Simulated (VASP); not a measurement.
**Rb: single point with r2SCAN**

Crystal: Rb.

```
Rb
1.0
     2.51541   -4.40485    0.00000
     2.51541    4.40485    0.00000
     0.00000    0.00000    8.37223
Rb
2
Direct
  0.83971 0.16029 0.75000
  0.16029 0.83971 0.25000
```

| Quantity | Value |
| --- | --- |
| Program | VASP 6.6.1 |
| Task | single point |
| Functional | r2SCAN |
| Potentials or basis | VASP PAW PBE potentials, release 64 (Rb_sv) |
| Cutoff | 520 eV |
| k mesh | 7 × 7 × 4 |
| Occupations | methfessel-paxton, width 0.1 eV |
| Spin | no spin polarisation |

```yaml
Pressure: 0.1 GPa
Largest_force: 0.004 eV/Å
Band_gap_on_the_k_mesh: zero (bands 9 and 10 overlap by 2.06 eV)
```

Forces in eV/Å, atoms in the order of the input:
```
Rb   0.000  0.004  0.000
Rb   0.000 -0.004  0.000
```

Levels at points of the mesh, in eV from the Fermi level:
```tsv
k point	band 5	band 6	band 7	band 8	band 9	band 10	band 11	band 12	band 13	band 14
(0.00, 0.00, 0.00)	-13.55	-13.54	-13.54	-13.54	-2.04	0.26	0.55	3.83	3.90	3.97
(0.00, 0.00, 0.50)	-13.55	-13.55	-13.55	-13.55	-1.35	-1.35	2.49	2.49	3.93	3.93
```

It took 14 min on 1 thread of Intel(R) Xeon(R) Platinum 8375C CPU @ 2.90GHz (Ice Lake), on a shared host, peak memory 0.4 GiB.

Caveat: the PAW data sets were made with another functional, which shifts forces and pressure a little.
